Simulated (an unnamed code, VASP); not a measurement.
## AgCl: VASP beside the unnamed code

```
Ag Cl
1.0
     0.00000    2.77315    2.71769
     2.77315    0.00000    2.71769
     2.77315    2.77315    0.00000
Ag Cl
1 1
Direct
  0.50000 0.50000 0.50000
  0.00000 0.00000 0.00000
```

Change from the starting cell: zz strain of -2 %.

Alike in both runs: task electric field gradients; functional LDA; k mesh 8 × 8 × 8; occupations fermi-dirac, width 0.02 eV; no spin polarisation.

|  | VASP | unnamed code |
| --- | --- | --- |
| version | VASP 6.6.1 | unnamed code |
| potentials or method | VASP PAW LDA potentials, release 64 (Ag, Cl) | PAW with the unnamed code's default frozen-core files, scalar-relativistic |
| plane-wave cutoff (eV) | 400 | 420 |
| valence electrons in the cell | 18 | 26 |

The unnamed code gave:

```
pressure (GPa)                                                : -4.7
traceless stress, the component that is largest in VASP (GPa) : 0.15
size of Vzz on the site where it differs most (V/Å²)          : 9.4
```

Problem. What did VASP give for the same quantities?

Solution. Pressure (GPa): -4.9; traceless stress, the component that is largest in VASP (GPa): 0.16; size of Vzz on the site where it differs most (V/Å²): 12.4.

LDA's correlation is that of Perdew and Zunger in VASP and of Perdew and Wang (1992) in the unnamed code. VASP's potentials hold 18 valence electrons a cell and the unnamed code's 26, so a difference there can come from the potentials and not from the codes.

Run times:

- unnamed code: 3.6 s of wall time on 1 thread of an Arm Neoverse V1, started by `dft run input.yaml --threads 1 --pin off --max-ram 3072MiB --backend cpu --events-out ev --progress --plain --runs-dir out`.

Each run was timed once on a host shared with other jobs, which can slow it. A time includes anything else that the run computed. The unnamed code was a development build.
